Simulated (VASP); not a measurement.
# Au in VASP: single point with PBE

Aim: the single point of Au with PBE.

All numbers are computed with VASP 6.6.1; they aren't measurements. Logs are shortened: lines on timing, memory, paths and dates and some standing lists are left out, and cuts for length are marked.

**1. The cell of the first run**

The cell holds a slab with vacuum, 12 atoms: a = 5.880 Å, b = 5.880 Å, c = 20.801 Å, α = 90.00°, β = 90.00°, γ = 120.00°.

**2. Single point, PBE**

Contents of INCAR:

```
SYSTEM = Au
PREC     = Accurate       ! precision mode
ENCUT    = 400            ! plane-wave cutoff, eV
EDIFF    = 1E-6           ! SCF threshold, eV
ISMEAR   = 0              ! smearing method
SIGMA    = 0.1            ! smearing width, eV
LREAL    = .False.        ! projectors in reciprocal space
LASPH    = .True.         ! aspherical terms in the spheres
NELM     = 120            ! most SCF steps
ALGO     = Normal         ! electronic algorithm
ISIF     = 2              ! what is computed and relaxed
LWAVE    = .False.        ! write WAVECAR
LCHARG   = .True.         ! write CHGCAR
LDIPOL   = .True.       
IDIPOL   = 3            
DIPOL    = 0.5 0.5 0.505
GGA      = PE             ! functional
LELF     = .True.         ! ELF
LVHAR    = .True.       
LVACPOTAV= .True.       
NBANDS   = 78             ! bands
GGA_COMPAT= .False.      
NELMDL   = -8
```

Contents of KPOINTS:

```
Automatic mesh
0
Gamma
  4 4 1
  0 0 0
```

Contents of POSCAR:

```
Au
1.0
    5.8804098500      0.0000000000      0.0000000000
   -2.9402049250      5.0925843147      0.0000000000
    0.0000000000      0.0000000000     20.8013345369
Au
12
Direct
    0.3333333333      0.1666666667      0.3845907091
    0.3333333333      0.6666666667      0.3845907091
    0.8333333333      0.1666666667      0.3845907091
    0.8333333333      0.6666666667      0.3845907091
    0.6666666667      0.3333333333      0.5051067222
    0.6666666667      0.8333333333      0.5051067222
    0.1666666667      0.3333333333      0.5051067222
    0.1666666667      0.8333333333      0.5051067222
    0.0000000000      0.5000000000      0.6255386169
    0.0000000000      0.0000000000      0.6255386169
    0.5000000000      0.5000000000      0.6255386169
    0.5000000000      0.0000000000      0.6255386169
```

Potentials or basis: VASP PAW PBE potentials, release 64 (Au).

The run is started by

```
$ cat potpaw_PBE.64/Au/POTCAR > POTCAR
$ mpirun -np 1 vasp_std > vasp.out
```

OUTCAR:

```text
SYSTEM = Au
   PREC = Accurate
   ENCUT = 400
   EDIFF = 1E-6
   ISMEAR = 0
   LREAL = .False.
   LASPH = .True.
   NELM = 120
   ISIF = 2
   GGA = PE
   NELMDL = -8

 ion  position               nearest neighbor table
   1  0.333  0.167  0.385-   2 2.94   4 2.94   2 2.94   4 2.94   3 2.94   3 2.94   7 3.03   8 3.03
                             5 3.03
   2  0.333  0.667  0.385-   1 2.94   3 2.94   1 2.94   3 2.94   4 2.94   4 2.94   8 3.03   7 3.03
                             6 3.03
   3  0.833  0.167  0.385-   2 2.94   4 2.94   4 2.94   2 2.94   1 2.94   1 2.94   5 3.03   6 3.03
                             7 3.03
   4  0.833  0.667  0.385-   1 2.94   3 2.94   3 2.94   1 2.94   2 2.94   2 2.94   6 3.03   5 3.03
                             8 3.03
   5  0.667  0.333  0.505-   6 2.94   8 2.94   6 2.94   8 2.94   7 2.94   7 2.94  12 3.03   9 3.03
                            11 3.03   3 3.03   4 3.03   1 3.03
   6  0.667  0.833  0.505-   5 2.94   7 2.94   5 2.94   7 2.94   8 2.94   8 2.94  11 3.03  10 3.03
                            12 3.03   4 3.03   3 3.03   2 3.03
   7  0.167  0.333  0.505-   6 2.94   8 2.94   8 2.94   6 2.94   5 2.94   5 2.94  10 3.03  11 3.03
                             9 3.03   1 3.03   2 3.03   3 3.03
   8  0.167  0.833  0.505-   5 2.94   7 2.94   7 2.94   5 2.94   6 2.94   6 2.94   9 3.03  12 3.03
                            10 3.03   2 3.03   1 3.03   4 3.03
   9  0.000  0.500  0.626-  10 2.94  12 2.94  10 2.94  12 2.94  11 2.94  11 2.94   8 3.03   5 3.03
[... 14 lines left out ...]
 A1 = (   5.8804098500,   0.0000000000,   0.0000000000)
 A2 = (  -2.9402049250,   5.0925843147,   0.0000000000)
 A3 = (   0.0000000000,   0.0000000000,  20.8013345369)

Analysis of symmetry for initial positions (statically):
=====================================================================
 Subroutine PRICEL returns following result:

  LATTYP: Found a hexagonal cell.
 ALAT       =     2.9402049250
 C/A-ratio  =     7.0747907263

  Lattice vectors:

 A1 = (   2.9402049250,   0.0000000000,   0.0000000000)
 A2 = (  -1.4701024625,   2.5462921573,   0.0000000000)
 A3 = (   0.0000000000,   0.0000000000,  20.8013345369)

   4 primitive cells build up your supercell.

 Routine SETGRP: Setting up the symmetry group for a
 hexagonal supercell.

 Subroutine GETGRP returns: Found  6 space group operations
 (whereof  6 operations were pure point group operations)
 out of a pool of 24 trial point group operations.

The static configuration has the point symmetry C_3v.

Analysis of symmetry for dynamics (positions and initial velocities):
=====================================================================
 Subroutine PRICEL returns following result:

  LATTYP: Found a hexagonal cell.
 ALAT       =     2.9402049250
 C/A-ratio  =     7.0747907263

  Lattice vectors:

 A1 = (   2.9402049250,   0.0000000000,   0.0000000000)
 A2 = (  -1.4701024625,   2.5462921573,   0.0000000000)
 A3 = (   0.0000000000,   0.0000000000,  20.8013345369)

   4 primitive cells build up your supercell.

 Routine SETGRP: Setting up the symmetry group for a
 hexagonal supercell.

 Subroutine GETGRP returns: Found  6 space group operations
 (whereof  6 operations were pure point group operations)
 out of a pool of 24 trial point group operations.

The dynamic configuration has the point symmetry C_3v.

 Subroutine INISYM returns: Found  6 space group operations
 (whereof  6 operations are pure point group operations),
 and found     4 'primitive' translations

----------------------------------------------------------------------------------------

                                     Primitive cell

  volume of cell :     155.7317

  direct lattice vectors                    reciprocal lattice vectors
     2.940204925  0.000000000  0.000000000     0.340112348  0.196363956  0.000000000
    -1.470102463  2.546292157  0.000000000     0.000000000  0.392727911  0.000000000
     0.000000000  0.000000000 20.801334537     0.000000000  0.000000000  0.048073839

  length of vectors
     2.940204925  2.940204925 20.801334537     0.392727911  0.392727911  0.048073839

  position of ions in fractional coordinates (direct lattice)
     0.666666667  0.333333333  0.384590709
     0.333333333  0.666666667  0.505106722
     1.000000000  0.000000000  0.625538617

  ion indices of the primitive-cell ions
   primitive index   ion index
                 1           1
                 2           7
                 3          12

----------------------------------------------------------------------------------------

 KPOINTS: Automatic mesh

Automatic generation of k-mesh.
 Grid dimensions read from file:
 generate k-points for:    4    4    1

 Generating k-lattice:

  Cartesian coordinates                     Fractional coordinates (reciprocal lattice)
     0.042514043  0.024545494  0.000000000     0.250000000 -0.000000000  0.000000000
     0.000000000  0.049090989  0.000000000     0.000000000  0.250000000  0.000000000
     0.000000000  0.000000000  0.048073839     0.000000000  0.000000000  1.000000000

  Length of vectors
     0.049090989  0.049090989  0.048073839

  Shift w.r.t. Gamma in fractional coordinates (k-lattice)
     0.000000000  0.000000000  0.000000000

 Subroutine IBZKPT returns following result:
 ===========================================

 Found      4 irreducible k-points:

 Following reciprocal coordinates:
            Coordinates               Weight
  0.000000  0.000000  0.000000      1.000000
  0.250000 -0.000000  0.000000      6.000000
  0.500000 -0.000000  0.000000      3.000000
  0.250000  0.250000  0.000000      6.000000
   k-points           NKPTS =      4   k-points in BZ     NKDIM =      4   number of bands    NBANDS=     78
   number of dos      NEDOS =    301   number of ions     NIONS =     12
   total plane-waves  NPLWV = 224000
   dimension x,y,z NGX =    40 NGY =   40 NGZ =  140
   dimension x,y,z NGXF=    80 NGYF=   80 NGZF=  280
   ions per type =              12
   NGX,Y,Z   is equivalent  to a cutoff of  11.31, 11.31, 11.19 a.u.
   NGXF,Y,Z  is equivalent  to a cutoff of  22.62, 22.62, 22.38 a.u.
 SYSTEM =  Au
   PREC   = accura    normal or accurate (medium, high low for compatibility)
   ISTART =      0    job   : 0-new  1-cont  2-samecut
   ICHARG =      2    charge: 1-file 2-atom 10-const
   ISPIN  =      1    spin polarized calculation?
   LNONCOLLINEAR =      F non collinear calculations
   LSORBIT =      F    spin-orbit coupling
   LASPH  =      T    aspherical Exc in radial PAW
   ENCUT  =  400.0 eV  29.40 Ry    5.42 a.u.   9.59  9.59 33.92*2*pi/ulx,y,z
   NELM   =    120;   NELMIN=  2; NELMDL= -8     # of ELM steps
   EDIFF  = 0.1E-05   stopping-criterion for ELM
   LREAL  =      F    real-space projection
   EDIFFG = 0.1E-04   stopping-criterion for IOM
   NSW    =      0    number of steps for IOM
   IBRION =     -1    ionic relax: 0-MD 1-quasi-New 2-CG
   NFREE  =      0    steps in history (QN), initial steepest desc. (CG)
   ISIF   =      2    stress and relaxation
   ISYM   =      2    0-nonsym 1-usesym 2-fastsym
   POTIM  = 0.5000    time-step for ionic-motion
   TEBEG  =    0.0;   TEEND  =   0.0 temperature during run
   PSTRESS=    0.0 pullay stress
   NELECT =     132.0000    total number of electrons
   NUPDOWN=      -1.0000    fix difference up-down
   EMIN   =  10.00;   EMAX   =-10.00  energy-range for DOS
   EFERMI =   0.00;   METHOD = LEGACY
   ISMEAR =     0;   SIGMA  =   0.10  broadening in eV -4-tet -1-fermi 0-gaus
   EFERMI_NEDOS =   21; number of points for ismear=-14 and -15
   IALGO  =     38    algorithm
   IMIX   =      4    mixing-type and parameters
     AMIX     =   0.40;   BMIX     =  1.00
     AMIX_MAG =   1.60;   BMIX_MAG =  1.00
  volume/ion in A,a.u.               =      51.91       350.31
  Fermi-wavevector in a.u.,A,eV,Ry     =   0.976009  1.844389 12.960821  0.952593
  Thomas-Fermi vector in A             =   2.106594
   LORBIT       =      0    0 simple, 1 ext, 2 COOP (PROOUT), +10 PAW based schemes
   GGA     = PE    functional components
   LHFCALC =     F    Hartree Fock is set to
   AEXX    =    0.0000 exact exchange contribution
   IVDW    =     0    specifies the selected vdW correction
   LEPSILON=     F    determine dielectric tensor
   LRPA    =     F    only Hartree local field effects (RPA)
 non-spin polarized calculation
 Gauss-broadening in eV      SIGMA  =   0.10
  energy-cutoff  :      400.00
  volume of cell :      622.93
 maximum number of plane-waves:     11395
 NGX is ok and might be reduce to    40

 dipolmoment           0.000000      0.000000      0.002519 electrons x Angstroem

 number of electron     131.9999996 magnetization

 dipolmoment           0.000000      0.000000     -0.000123 electrons x Angstroem

 Free energy of the ion-electron system (eV)
  ---------------------------------------------------
  ext. energy  EPLUGINS =         0.00000000
  ---------------------------------------------------
  free energy    TOTEN  =       -35.88888856 eV

  energy without entropy =      -35.84399551  energy(sigma->0) =      -35.86644203

 E-fermi :  -0.5219     XC(G=0):  -5.1288

 val. band max:       -0.6478448144   @ k =   0.5000  -0.0000   0.0000
 cond. band min:      -0.4772818021   @ k =   0.5000  -0.0000   0.0000
 fundamental gap:      0.1705630123
 Fermi energy:        -0.5218850100

 k-point     1 :       0.0000    0.0000    0.0000
  band No.  band energies     occupation
      1      -8.8590      2.00000
      2      -7.4775      2.00000
      3      -7.0824      2.00000
      4      -6.7131      2.00000
      5      -6.7131      2.00000
      6      -6.7131      2.00000
[... 313 lines left out ...]
     77       4.8408      0.00000
     78       4.9159      0.00000

------------------------ aborting loop because EDIFF is reached ----------------------------------------

  FORCE on cell =-STRESS in cart. coord.  units (eV):
  Direction    XX          YY          ZZ          XY          YZ          ZX
  --------------------------------------------------------------------------------------
  -------------------------------------------------------------------------------------
  Total      -16.6583517    -16.6583517     -0.1049754      0.0000000      0.0000000      0.0000000
  in kB      -42.8455365    -42.8455365     -0.2699983      0.0000000      0.0000000      0.0000000
  external PRESSURE =     -28.6536904 kB  Pullay stress =       0.0000000 kB

 VOLUME and BASIS-vectors are now :
 -----------------------------------------------------------------------------
  energy-cutoff  :      400.00
  volume of cell :      622.93
      direct lattice vectors                 reciprocal lattice vectors
     5.880409850  0.000000000  0.000000000     0.170056174  0.098181978  0.000000000
    -2.940204925  5.092584315  0.000000000     0.000000000  0.196363956  0.000000000
     0.000000000  0.000000000 20.801334537     0.000000000  0.000000000  0.048073839

 POSITION                                       TOTAL-FORCE (eV/Angst)
 -----------------------------------------------------------------------------------
      1.47010      0.84876      8.00000         0.000000     -0.000000     -0.000187
     -0.00000      3.39506      8.00000         0.000000      0.000000     -0.000187
      4.41031      0.84876      8.00000         0.000000     -0.000000     -0.000187
      2.94020      3.39506      8.00000        -0.000000      0.000000     -0.000187
      2.94020      1.69753     10.50689        -0.000000      0.000000     -0.003849
      1.47010      4.24382     10.50689         0.000000     -0.000000     -0.003849
      0.00000      1.69753     10.50689        -0.000000      0.000000     -0.003849
     -1.47010      4.24382     10.50689        -0.000000     -0.000000     -0.003849
     -1.47010      2.54629     13.01204        -0.000000     -0.000000      0.004036
      0.00000      0.00000     13.01204        -0.000000     -0.000000      0.004036
      1.47010      2.54629     13.01204        -0.000000     -0.000000      0.004036
      2.94020      0.00000     13.01204        -0.000000     -0.000000      0.004036
 -----------------------------------------------------------------------------------
    total drift:                                0.000000      0.000000     -0.000321

  FREE ENERGIE OF THE ION-ELECTRON SYSTEM (eV)
  ---------------------------------------------------
  free  energy   TOTEN  =       -35.8888885584 eV

  energy  without entropy=      -35.8439955050  energy(sigma->0) =      -35.86644203

 vacuum level on the upper side and lower side of the slab         4.804         4.805
```

Run time: 4.5 min. Hardware: 1 thread of Intel Xeon (Emerald Rapids), shared host; peak memory 0.51 GiB.

Results:

```
Free energy            : -35.8889 eV
Largest force          : 0.004 eV/Å
Band gap on the k mesh : zero (bands 66 and 67 overlap by 0.76 eV)
```

Forces on the atoms (eV/Å):
```
Au   0.000  0.000  0.000
Au   0.000  0.000  0.000
Au   0.000  0.000  0.000
Au   0.000  0.000  0.000
Au   0.000  0.000 -0.004
Au   0.000  0.000 -0.004
Au   0.000  0.000 -0.004
Au   0.000  0.000 -0.004
Au   0.000  0.000  0.004
Au   0.000  0.000  0.004
Au   0.000  0.000  0.004
Au   0.000  0.000  0.004
```

Caveat: spin-orbit coupling is left out, which moves the levels of the heavy elements.

The gap in the log of VASP goes by the Fermi energy; the results here count the filled bands.